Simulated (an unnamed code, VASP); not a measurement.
# One calculation of CoSi2, two programs

```
Si Co
1.0
     3.75649    0.00000    0.00000
    -1.87824    3.25321    0.00000
     0.00000    0.00000   28.80222
Si Co
10 5
Direct
  0.00000 0.00000 0.26363
  0.33333 0.66667 0.31389
  0.66667 0.33333 0.36603
  0.00000 0.00000 0.42011
  0.33333 0.66667 0.47365
  0.66667 0.33333 0.52635
  0.00000 0.00000 0.57989
  0.33333 0.66667 0.63397
  0.66667 0.33333 0.68611
  0.00000 0.00000 0.73637
  0.66667 0.33333 0.28680
  0.33333 0.66667 0.39395
  0.00000 0.00000 0.50000
  0.66667 0.33333 0.60605
  0.33333 0.66667 0.71320
```

Alike in both runs: functional PBEsol; k mesh 9 × 9 × 1; occupations gaussian, width 0.1 eV; no spin polarisation.

The unnamed code relaxed the structure, and its values are those at the end. VASP's run is a single point on that final structure, the one shown.

```csv
,VASP,unnamed code
version,VASP 6.6.1,unnamed code
potentials or method,"VASP PAW PBE potentials, release 64 (Si, Co)","scalar-relativistic, plane waves, PAW"
plane-wave cutoff (eV),520,420
valence electrons in the cell,85,125
```

The unnamed code gave:

| Item | Value |
| --- | --- |
| gap on the k mesh at the Fermi level (eV) | none |
| rms of the force components (eV/Å) | 0.003 |

Question: Which values does VASP return?

Answer: gap on the k mesh at the Fermi level (eV): none; rms of the force components (eV/Å): 0.006.

VASP's potentials were made for PBE, not for PBEsol. A gap of «none» marks a metal or a gap that the smearing closes. With one functional, cell and mesh, what is left measures potentials, basis and numerics. VASP's potentials hold 85 valence electrons a cell and the unnamed code's 125, so a difference there can come from the potentials and not from the codes. The unnamed code's warnings: xc potential rough in thin density.

Run times:

|  | unnamed code | VASP |
| --- | --- | --- |
| wall time | 40 s | not given |
| run on | 2 threads | 1 core |
| processor | AMD EPYC 9R45 (Zen 5) | Intel Xeon 8259CL |
| launch command | `dft run input.yaml --threads 2 --pin off --max-ram 5120MiB --backend cpu --events-out ev --progress --plain --runs-dir out` | `mpirun -np 1 vasp_std > vasp.out` |

Each run was timed once on a shared host, so it is rough. The unnamed code's time covers its whole relaxation, of 4 steps. The unnamed code was a development build.
